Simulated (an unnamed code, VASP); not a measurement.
Two plane-wave programs on K2S

```
CELL_PARAMETERS angstrom
0.00000 3.73133 3.73133
3.73133 0.00000 3.73133
3.73133 3.73133 0.00000
ATOMIC_POSITIONS crystal
S 0.00000 0.00000 0.00000
K 0.25000 0.25000 0.25000
K 0.75000 0.75000 0.75000
```

Alike in both runs: functional PBE; k mesh 10 × 10 × 10; occupations fermi-dirac, width 0.03 eV; no spin polarisation.

The unnamed code relaxed the structure, and its values are those at the end. VASP's run is a single point on that final structure, the one shown.

|  | VASP | unnamed code |
| --- | --- | --- |
| version | VASP 6.6.1 | unnamed code |
| potentials or method | VASP PAW PBE potentials, release 64 (S, K_sv) | PAW with the unnamed code's default frozen-core files, scalar-relativistic |
| plane-wave cutoff (eV) | 500 | 420 |
| valence electrons in the cell | 24 | 24 |

|  | VASP | unnamed code | unnamed code less VASP |
| --- | --- | --- | --- |
| pressure (GPa) | 0.0 | 0.0 | -0.03 |

How long it took:

- unnamed code: 46 s of wall time on 1 thread of an Intel Xeon at 2.5 GHz (Skylake/Cascade Lake), started by `dft run input.yaml --threads 1 --pin off --max-ram 4096MiB --backend cpu --events-out ev --progress --plain --runs-dir out`.

Each run was timed once on a host shared with other jobs, which can slow it. The unnamed code's time covers its whole relaxation, of 5 steps. The unnamed code was a development build. These times show the scale of the cost.
